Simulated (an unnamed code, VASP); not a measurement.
## Two plane-wave programs on Ge

POSCAR

```
Ge
1.0
   -2.5744897190      2.5744897190      1.3974126432
    2.5744897190     -2.5744897190      1.3974126432
    2.5744897190      2.5744897190     -1.3974126432
Ge
2
Direct
    0.5000000000      0.5000000000      0.0000000000
    0.2500000000      0.7500000000      0.5000000000
```

Contents of INCAR.step1:

```
  ALGO = Normal
  EDIFF = 1E-5
  ENCUT = 450
  GGA = PE
  GGA_COMPAT = F
  ISIF = 2
  ISMEAR = -1
  KPAR = 4
  LASPH = T
  LCHARG = F
  LREAL = F
  LWAVE = T
  NBANDS = 21
  NELM = 120
  PREC = Accurate
  SIGMA = 0.05
```

Contents of INCAR.step2:

```
  AEXX = 0.15
  ALGO = Normal
  EDIFF = 1E-6
  ENCUT = 450
  GGA_COMPAT = F
  ISIF = 2
  ISMEAR = -1
  ISTART = 1
  KPAR = 4
  LASPH = T
  LCHARG = F
  LHFCALC = T
  LMIXTAU = T
  LREAL = F
  LWAVE = F
  METAGGA = R2SCAN
  NBANDS = 21
  NELM = 120
  PREC = Accurate
  PRECFOCK = Normal
  SIGMA = 0.05
```

KPOINTS

```
k-points
0
Gamma
  6 6 6
```

The input input.yaml:

```yaml
crystal:
  lattice:
    - [-2.574489719, 2.574489719, 1.3974126432]
    - [2.574489719, -2.574489719, 1.3974126432]
    - [2.574489719, 2.574489719, -1.3974126432]
  atoms:
    - { symbol: Ge, position: [0.5, 0.5, 0.0] }
    - { symbol: Ge, position: [0.25, 0.75, 0.5] }
hamiltonian:
  xc: { exchange: r2scan, correlation: r2scan, exx: { coeff: 0.15 } }
  pseudopotentials: { kind: paw }
kpoints:
  mp_grid: { grid: [6, 6, 6] }
scf:
  occupations: { method: fermi_dirac, width: 0.05 }
output:
  forces: true
  stress: true
  eigenvalues: true
```

Alike in both runs: task single point; functional r2SCAN-based global hybrid with a share of 0.15 of exact exchange; k mesh 6 × 6 × 6; occupations fermi-dirac, width 0.05 eV; no spin polarisation.

```csv
,VASP,unnamed code
version,VASP 6.6.1,unnamed code
potentials or method,"VASP PAW PBE potentials, release 64 (Ge_d)",unnamed-code PAW
plane-wave cutoff (eV),450,500
valence electrons in the cell,28,28
```

|  | VASP | unnamed code | unnamed code less VASP |
| --- | --- | --- | --- |
| gap on the k mesh at the Fermi level (eV) | none | none | - |
| pressure (GPa) | -1.1 | -0.7 | +0.47 |
| traceless stress, the component that is largest in VASP (GPa) | -0.86 | -0.89 | -0.038 |

VASP's potentials were made for PBE, not for r2SCAN-based global hybrid. A gap of «none» marks a metal or a gap that the smearing closes. With one functional, cell and mesh, what is left measures potentials, basis and numerics.

The k mesh is coarse, so the values compare programs but aren't converged.

How long it took:

|  | VASP | unnamed code |
| --- | --- | --- |
| wall time | not given | 43 s |
| run on | 4 cores (one MPI rank each) | 2 threads |
| processor | AMD EPYC 9R14 (Zen 4) | Intel Xeon Platinum 8259CL (Skylake/Cascade Lake) |
| launch command | `mpirun -np 4 vasp_std > vasp.out` | `dft run input.yaml --threads 2 --pin off --max-ram 5632MiB --backend cpu --events-out ev --progress --plain --runs-dir out` |

Each time is that of a single run on a host shared with other jobs, which can slow it. A run may also have computed things that aren't shown. The unnamed code was a development build.
